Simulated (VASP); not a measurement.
K4As, 5 atoms in the cell. The structure is tetragonal, space group P4/mmm (No. 123). The conventional cell has a = 5.664 Å, b = 5.664 Å, c = 8.295 Å, α = 90.00°, β = 90.00°, γ = 90.00°. Within 4.4 Å of K (site symmetry 2mm) lie 2 As at 3.36 Å and 5 K at 3.62 to 4.00 Å. As (site symmetry 4/mmm) has 8 K at 3.36 Å within 4.4 Å. 

```yaml
Program: VASP 6.6.1
Task: relaxation of shape and atoms at fixed volume
Functional: PBE
Potentials_or_basis: VASP PAW PBE potentials, release 64 (K_sv, As)
Cutoff: 500 eV
k_mesh: 8 × 8 × 6
Occupations: gaussian, width 0.1 eV
Spin: no spin polarisation
Dipole_correction: no
Further_INCAR_settings: ALGO = Normal; EDIFF = 1e-07; IBRION = 2; EDIFFG = -0.01; NSW = 50; ISIF = 4
```

Potentials or basis: VASP PAW PBE potentials, release 64 (K_sv, As).

Command:

```console
$ cat potpaw_PBE.64/K_sv/POTCAR potpaw_PBE.64/As/POTCAR > POTCAR
$ mpirun -np 1 vasp_std > vasp.out
```

Hardware: 1 thread of Oxide Virtual Turin-like Processor, with other jobs on the host.

Question: How long does it take, and how much memory?

Answer: Run time: 25 min on 1 thread of Oxide Virtual Turin-like Processor, on a shared host, peak memory 0.5 GiB. Counts: scf iterations 55, k points 60, ion steps 6.
